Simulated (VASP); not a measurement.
# Sn2As3 (P4/mbm) in VASP: notebook, part 2 of 2

VASP 6.6.1. Earlier steps stand in the parts before.

**4. Single point, PBE**

This run uses another cell than the first one, of 23.33 Å³/atom.

INCAR

```
PREC     = Accurate       # precision mode
ENCUT    = 520            # plane-wave cutoff, eV
EDIFF    = 1E-7           # SCF threshold, eV
ISMEAR   = 0              # smearing method
SIGMA    = 0.1            # smearing width, eV
LREAL    = False          # projectors in reciprocal space
LASPH    = True           # aspherical terms in the spheres
NELM     = 80             # most SCF steps
ALGO     = Normal         # electronic algorithm
ISIF     = 2              # what is computed and relaxed
LWAVE    = False          # write WAVECAR
LCHARG   = False          # write CHGCAR
GGA      = PE             # functional
NBANDS   = 54             # bands
```

KPOINTS

```
Automatic mesh
0
Gamma
  2 2 6
```

POSCAR

```
Sn2As3
1.0
    7.9028050536      0.0000000000      0.0000000000
    0.0000000000      7.9028050536      0.0000000000
    0.0000000000      0.0000000000      3.7357090265
Sn As
4 6
Direct
    0.3354777199      0.8354777199      0.0000000000
    0.1645222801      0.3354777199      0.0000000000
    0.6645222801      0.1645222801      0.0000000000
    0.8354777199      0.6645222801      0.0000000000
    0.0000000000      0.0000000000      0.0000000000
    0.5000000000      0.5000000000      0.0000000000
    0.1416704337      0.6416704337      0.5000000000
    0.3583295663      0.1416704337      0.5000000000
    0.8583295663      0.3583295663      0.5000000000
    0.6416704337      0.8583295663      0.5000000000
```

Potentials or basis: VASP PAW PBE potentials, release 64 (Sn_d, As).

On the command line:

```
cat potpaw_PBE.64/Sn_d/POTCAR potpaw_PBE.64/As/POTCAR > POTCAR
mpirun -np 1 vasp_std > vasp.out
```

OUTCAR:

```text
PREC = Accurate
   ENCUT = 520
   EDIFF = 1E-7
   ISMEAR = 0
   LREAL = False
   LASPH = True
   NELM = 80
   ISIF = 2
   GGA = PE

 ion  position               nearest neighbor table
   1  0.335  0.835  0.000-   7 2.86   7 2.86   5 2.95   6 2.95  10 3.06   8 3.06   8 3.06  10 3.06
                             3 3.68
   2  0.165  0.335  0.000-   8 2.86   8 2.86   5 2.95   6 2.95   9 3.06   7 3.06   7 3.06   9 3.06
                             4 3.68
   3  0.665  0.165  0.000-   9 2.86   9 2.86   5 2.95   6 2.95  10 3.06   8 3.06   8 3.06  10 3.06
                             1 3.68
   4  0.835  0.665  0.000-  10 2.86  10 2.86   5 2.95   6 2.95   7 3.06   7 3.06   9 3.06   9 3.06
                             2 3.68
   5  0.000  0.000  0.000-   1 2.95   2 2.95   3 2.95   4 2.95
   6  0.500  0.500  0.000-   1 2.95   2 2.95   3 2.95   4 2.95
   7  0.142  0.642  0.500-   1 2.86   1 2.86   4 3.06   2 3.06   2 3.06   4 3.06
   8  0.358  0.142  0.500-   2 2.86   2 2.86   3 3.06   1 3.06   1 3.06   3 3.06
   9  0.858  0.358  0.500-   3 2.86   3 2.86   4 3.06   2 3.06   2 3.06   4 3.06
  10  0.642  0.858  0.500-   4 2.86   4 2.86   1 3.06   1 3.06   3 3.06   3 3.06

  LATTYP: Found a simple tetragonal cell.
 ALAT       =     7.9028050536
 C/A-ratio  =     0.4727067163

  Lattice vectors:

 A1 = (   7.9028050536,   0.0000000000,   0.0000000000)
 A2 = (   0.0000000000,   7.9028050536,   0.0000000000)
 A3 = (   0.0000000000,   0.0000000000,   3.7357090265)

Analysis of symmetry for initial positions (statically):
=====================================================================
 Subroutine PRICEL returns:
 Original cell was already a primitive cell.

 Routine SETGRP: Setting up the symmetry group for a
 simple tetragonal supercell.

 Subroutine GETGRP returns: Found 16 space group operations
 (whereof  8 operations were pure point group operations)
 out of a pool of 16 trial point group operations.

[... 145 lines left out ...]
   LHFCALC =     F    Hartree Fock is set to
   AEXX    =    0.0000 exact exchange contribution
   IVDW    =     0    specifies the selected vdW correction
   LEPSILON=     F    determine dielectric tensor
   LRPA    =     F    only Hartree local field effects (RPA)
 non-spin polarized calculation
 Gauss-broadening in eV      SIGMA  =   0.10
  energy-cutoff  :      520.00
  volume of cell :      233.31
 maximum number of plane-waves:      6334
 NGX is ok and might be reduce to    60

 number of electron      86.0000019 magnetization

 Free energy of the ion-electron system (eV)
  ---------------------------------------------------
  ext. energy  EPLUGINS =         0.00000000
  ---------------------------------------------------
  free energy    TOTEN  =       -40.41899928 eV

  energy without entropy =      -40.38851475  energy(sigma->0) =      -40.40375701

 E-fermi :   6.4332     XC(G=0): -10.3025

 val. band max:        6.4248234139   @ k =   0.5000   0.0000   0.5000
 cond. band min:       6.4417338858   @ k =   0.0000   0.0000   0.1667
 fundamental gap:      0.0169104719
 Fermi energy:         6.4331898168

 k-point     1 :       0.0000    0.0000    0.0000
  band No.  band energies     occupation
      1     -15.0244      2.00000
      2     -15.0141      2.00000
      3     -15.0141      2.00000
      4     -15.0131      2.00000
      5     -15.0051      2.00000
      6     -15.0033      2.00000
[... 673 lines left out ...]
     53      11.3633      0.00000
     54      11.3633      0.00000

------------------------ aborting loop because EDIFF is reached ----------------------------------------

  FORCE on cell =-STRESS in cart. coord.  units (eV):
  Direction    XX          YY          ZZ          XY          YZ          ZX
  --------------------------------------------------------------------------------------
  -------------------------------------------------------------------------------------
  Total       -0.1154642     -0.1154642     -0.4871043      0.0000000      0.0000000      0.0000000
  in kB       -0.7929073     -0.7929073     -3.3450063      0.0000000      0.0000000      0.0000000
  external PRESSURE =      -1.6436069 kB  Pullay stress =       0.0000000 kB

 VOLUME and BASIS-vectors are now :
 -----------------------------------------------------------------------------
  energy-cutoff  :      520.00
  volume of cell :      233.31
      direct lattice vectors                 reciprocal lattice vectors
     7.902805054  0.000000000  0.000000000     0.126537349  0.000000000  0.000000000
     0.000000000  7.902805054  0.000000000     0.000000000  0.126537349  0.000000000
     0.000000000  0.000000000  3.735709026     0.000000000  0.000000000  0.267686801

 POSITION                                       TOTAL-FORCE (eV/Angst)
 -----------------------------------------------------------------------------------
      2.65122      6.60262      0.00000         0.003949      0.003949      0.000000
      1.30019      2.65122      0.00000        -0.003949      0.003949      0.000000
      5.25159      1.30019      0.00000        -0.003949     -0.003949      0.000000
      6.60262      5.25159      0.00000         0.003949     -0.003949     -0.000000
      0.00000      0.00000      0.00000        -0.000000      0.000000      0.000000
      3.95140      3.95140      0.00000        -0.000000      0.000000      0.000000
      1.11959      5.07100      1.86785        -0.019170     -0.019170      0.000000
      2.83181      1.11959      1.86785         0.019170     -0.019170      0.000000
      6.78321      2.83181      1.86785         0.019170      0.019170      0.000000
      5.07100      6.78321      1.86785        -0.019170      0.019170     -0.000000
 -----------------------------------------------------------------------------------
    total drift:                                0.000000      0.000000      0.000000

  FREE ENERGIE OF THE ION-ELECTRON SYSTEM (eV)
  ---------------------------------------------------
  free  energy   TOTEN  =       -40.4189992781 eV

  energy  without entropy=      -40.3885147503  energy(sigma->0) =      -40.40375701
```

stdout:

```text
POSCAR found type information on POSCAR SnAs
 POSCAR found :  2 types and      10 ions
 scaLAPACK will be used
 LDA part: xc-table for (Slater+PW92), standard interpolation
 POSCAR, INCAR and KPOINTS ok, starting setup
 FFT: planning ... GRIDC
 FFT: planning ... GRID_SOFT
 FFT: planning ... GRID
 WAVECAR not read
 entering main loop
```

It took 91 s on 1 thread of Intel Xeon 6975P-C (Granite Rapids), shared host; peak memory 0.36 GiB.

What came out:

| Property | Result |
| --- | --- |
| Free energy | -40.4190 eV |
| Pressure | -0.2 GPa |
| Largest force | 0.027 eV/Å |
| Band gap on the k mesh | zero (bands 43 and 44 overlap by 2.39 eV) |

Forces on the atoms (eV/Å):
```
Sn   0.004  0.004  0.000
Sn  -0.004  0.004  0.000
Sn  -0.004 -0.004  0.000
Sn   0.004 -0.004  0.000
As   0.000  0.000  0.000
As   0.000  0.000  0.000
As  -0.019 -0.019  0.000
As   0.019 -0.019  0.000
As   0.019  0.019  0.000
As  -0.019  0.019  0.000
```

Stress tensor (GPa, compression positive):
```
-0.08  0.00  0.00
 0.00 -0.08  0.00
 0.00  0.00 -0.33
```

Levels at points of the mesh, in eV from the Fermi level:
```csv
k point,band 38,band 39,band 40,band 41,band 42,band 43,band 44,band 45,band 46,band 47
"(0.00, 0.00, 0.00)",-1.12,-0.36,-0.36,-0.21,-0.16,-0.16,0.63,0.69,1.37,1.39
"(0.50, 0.00, 0.00)",-1.50,-0.38,-0.38,0.08,0.08,1.02,1.02,1.07,1.07,1.37
"(0.50, 0.50, 0.00)",-1.16,-0.69,-0.69,1.10,1.10,1.25,1.25,1.40,1.40,1.41
"(0.00, 0.00, 0.50)",-3.16,-1.01,-0.52,-0.52,-0.20,0.14,0.20,0.20,0.67,0.67
"(0.50, 0.00, 0.50)",-2.10,-1.76,-1.76,-1.49,-1.49,-1.00,-1.00,-0.01,-0.01,0.26
"(0.50, 0.50, 0.50)",-3.02,-2.81,-2.81,-1.46,-1.46,-1.15,-1.15,0.28,0.28,0.58
```

Caveat: the k points lie up to 0.40 Å⁻¹ apart, too coarse for converged energies and pressures of a metal; spin-orbit coupling is left out, which moves the levels of the heavy elements.

**5. Overview**

| cell | k mesh | gap on the mesh (eV) | pressure (GPa) | largest force (eV/Å) |
| --- | --- | --- | --- | --- |
| a = 7.983, b = 7.983, c = 3.670 Å, 10 atoms, atomic positions A | 2 × 2 × 4 | none | 0.1 | 0.03 |
| a = 8.115, b = 8.115, c = 4.077 Å, 10 atoms, atomic positions B | 2 × 2 × 4 | none | -5.0 | 1.98 |
| a = 7.903, b = 7.903, c = 3.736 Å, 10 atoms, atomic positions C | 2 × 2 × 6 | none | -0.2 | 0.03 |

Alike in all rows: task single point; level PBE; potentials or basis VASP PAW PBE potentials, release 64 (Sn_d, As); no spin polarisation; cutoff (eV) 520; smearing gaussian 0.1 eV.

Caveats: all runs use coarse meshes; spin-orbit coupling is left out, which moves the levels of the heavy elements; forces of over 1 eV/Å act on the atoms, so gaps and moduli don't describe the material at rest (at least some runs).

Absolute energies hang on the potentials; compare differences alone.

The gap in the log of VASP goes by the Fermi energy; the results here count the filled bands.